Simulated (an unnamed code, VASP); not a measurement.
Al9N: VASP beside the unnamed code

The input INCAR:

```
SYSTEM = Al9N
PREC = Accurate
ENCUT = 520
EDIFF = 1E-6
ISMEAR = 0
SIGMA = 0.1
LREAL = Auto
LASPH = .TRUE.
NELM = 60
ALGO = Normal
ISIF = 2
LWAVE = .FALSE.
LCHARG = .FALSE.
LDIPOL = .TRUE.
IDIPOL = 3
DIPOL = 0.5 0.5 0.304
GGA = PE
NBANDS = 48
```

Contents of KPOINTS:

```
regular mesh
0
G
  5 3 1
  0 0 0
```

Contents of POSCAR:

```
Al9N
1.0
    5.7070863110      0.0000000000      0.0000000000
   -1.4267715777      9.7014842372      0.0000000000
    0.0000000000      0.0000000000     22.7903703877
Al N
18 2
Direct
    0.2662216041      0.0648864163      0.1755127245
    0.7662216041      0.0648864163      0.1755127245
    0.3354806058      0.3419224231      0.2192029851
    0.8354806058      0.3419224231      0.2192029851
    0.1493324061      0.5973296244      0.2279410371
    0.6493324061      0.5973296244      0.2279410371
    0.4631842064      0.8527368258      0.2366790893
    0.9631842064      0.8527368258      0.2366790893
    0.0319772075      0.1277109158      0.2808262501
    0.5319772075      0.1277109158      0.2808262501
    0.0997917578      0.4042231245      0.3301071117
    0.5997917578      0.4042231245      0.3301071117
    0.4144000538      0.6596656467      0.3369822073
    0.9144000538      0.6596656467      0.3369822073
    0.2263076930      0.9110819227      0.3449259125
    0.7263076930      0.9110819227      0.3449259125
    0.2962427187      0.1814071959      0.3857054641
    0.7962427187      0.1814071959      0.3857054641
    0.3799362750      0.9110819227      0.4997887351
    0.5726791109      0.9110819227      0.4997887351
```

Input for the unnamed code:

```yaml
crystal:
  lattice:
    - [5.707086311, 0.0, 0.0]
    - [-1.4267715777, 9.7014842372, 0.0]
    - [0.0, 0.0, 22.7903703877]
  atoms:
    - { symbol: Al, position: [0.2662216041, 0.0648864163, 0.1755127245] }
    - { symbol: Al, position: [0.7662216041, 0.0648864163, 0.1755127245] }
    - { symbol: Al, position: [0.3354806058, 0.3419224231, 0.2192029851] }
    - { symbol: Al, position: [0.8354806058, 0.3419224231, 0.2192029851] }
    - { symbol: Al, position: [0.1493324061, 0.5973296244, 0.2279410371] }
    - { symbol: Al, position: [0.6493324061, 0.5973296244, 0.2279410371] }
    - { symbol: Al, position: [0.4631842064, 0.8527368258, 0.2366790893] }
    - { symbol: Al, position: [0.9631842064, 0.8527368258, 0.2366790893] }
    - { symbol: Al, position: [0.0319772075, 0.1277109158, 0.2808262501] }
    - { symbol: Al, position: [0.5319772075, 0.1277109158, 0.2808262501] }
    - { symbol: Al, position: [0.0997917578, 0.4042231245, 0.3301071117] }
    - { symbol: Al, position: [0.5997917578, 0.4042231245, 0.3301071117] }
    - { symbol: Al, position: [0.4144000538, 0.6596656467, 0.3369822073] }
    - { symbol: Al, position: [0.9144000538, 0.6596656467, 0.3369822073] }
    - { symbol: Al, position: [0.226307693, 0.9110819227, 0.3449259125] }
    - { symbol: Al, position: [0.726307693, 0.9110819227, 0.3449259125] }
    - { symbol: Al, position: [0.2962427187, 0.1814071959, 0.3857054641] }
    - { symbol: Al, position: [0.7962427187, 0.1814071959, 0.3857054641] }
    - { symbol: "N", position: [0.379936275, 0.9110819227, 0.4997887351] }
    - { symbol: "N", position: [0.5726791109, 0.9110819227, 0.4997887351] }
basis:
  ecutwfc: 420
kpoints:
  mp_grid: { grid: [5, 3, 1] }
hamiltonian:
  xc: pbe
  pseudopotentials: { kind: paw, paw: { folder: soft_1 } }
scf:
  occupations: { method: gaussian, width: 0.1 }
output:
  forces: true
  eigenvalues: true
  write_density: true
  write_potential: true
  elf: true
  volumetric_format: npy
efield:
  axis: 3
  dipole_correction: true
  ramp_width: 0.04
```

Alike in both runs: task single point; functional PBE; k mesh 5 × 3 × 1; occupations gaussian, width 0.1 eV; no spin polarisation.

|  | VASP | unnamed code |
| --- | --- | --- |
| version | VASP 6.6.1 | unnamed code |
| potentials or method | VASP PAW PBE potentials, release 64 (Al, N) | scalar-relativistic, plane waves, PAW |
| plane-wave cutoff (eV) | 520 | 420 |
| valence electrons in the cell | 64 | 64 |

```tsv
	VASP	unnamed code	unnamed code less VASP
gap on the k mesh at the Fermi level (eV)	none	none	-
rms of the force components (eV/Å)	0.423	0.105	-0.3183
```

Atom by atom the forces differ by 0.329 eV/Å (rms over components). A gap of «none» marks a metal or a gap that the smearing closes. One of these differences is far larger than is usual between the two programs; its cause wasn't traced. The unnamed code's warnings: xc potential rough in thin density.

Noted on VASP's run: the standard files for N, O and F lose accuracy on very short bonds.

How long it took:

- unnamed code: 29 s of wall time on 1 thread of an AMD EPYC 9R45 (Zen 5), started by `dft run input.yaml --threads 1 --pin off --max-ram 3072MiB --backend cpu --events-out ev --progress --plain --runs-dir out`.

Each time is that of a single run on a host shared with other jobs, which can slow it. A time includes anything else that the run computed. The unnamed code was a development build.
